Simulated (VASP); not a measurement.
Crystal: WO.

```
CELL_PARAMETERS angstrom
2.92790 0.00000 0.00000
0.00000 2.92790 0.00000
0.00000 0.00000 2.92790
ATOMIC_POSITIONS crystal
W 0.00000 0.00000 0.00000
O 0.50000 0.50000 0.50000
```

* Program: VASP 6.6.1
* Task: relaxation of cell and atoms
* Functional: PBE
* Potentials or basis: VASP PAW PBE potentials, release 64 (W_sv, O)
* Cutoff: 600 eV
* k mesh: 14 × 14 × 14
* Occupations: gaussian, width 0.1 eV
* Spin: no spin polarisation
* Hubbard terms: W d U = 6.2 eV

At the start: pressure -8.2 GPa; volume 12.55 Å³/atom.

How do energy, volume and symmetry change on relaxing?

Over 3 steps the energy falls by 15.0 meV/atom and the volume is 11.99 Å³/atom (-4.4 %); space group Pm-3m (No. 221, to 0.1 Å) before and after.

Step by step:
| step | energy change (eV) | largest force (eV/Å) | pressure (GPa) | volume (Å³) |
| --- | --- | --- | --- | --- |
| 1 | 0.0000 | 0.0000 | -8.22 | 25.10 |
| 2 | 0.0070 | 0.0000 | 10.94 | 22.83 |
| 3 | -0.0300 | 0.0000 | -0.07 | 23.98 |

Final structure:
```yaml
crystal:
  lattice:
    - [2.88387, 0.00000, 0.00000]
    - [0.00000, 2.88387, 0.00000]
    - [0.00000, 0.00000, 2.88387]
  atoms:
    - { symbol: W, position: [0.00000, 0.00000, 0.00000] }
    - { symbol: O, position: [0.50000, 0.50000, 0.50000] }
```

Caveat: U without spin polarisation on a metal has little footing.

Run time: the PBE+U cell relaxation behind this (2 atoms in its input) took 74 s on one MPI rank of Intel Xeon Platinum 8259CL (Skylake/Cascade Lake). Launch command: `mpirun -np 1 vasp_std > vasp.out`. The host was shared with other jobs, which can slow a run.
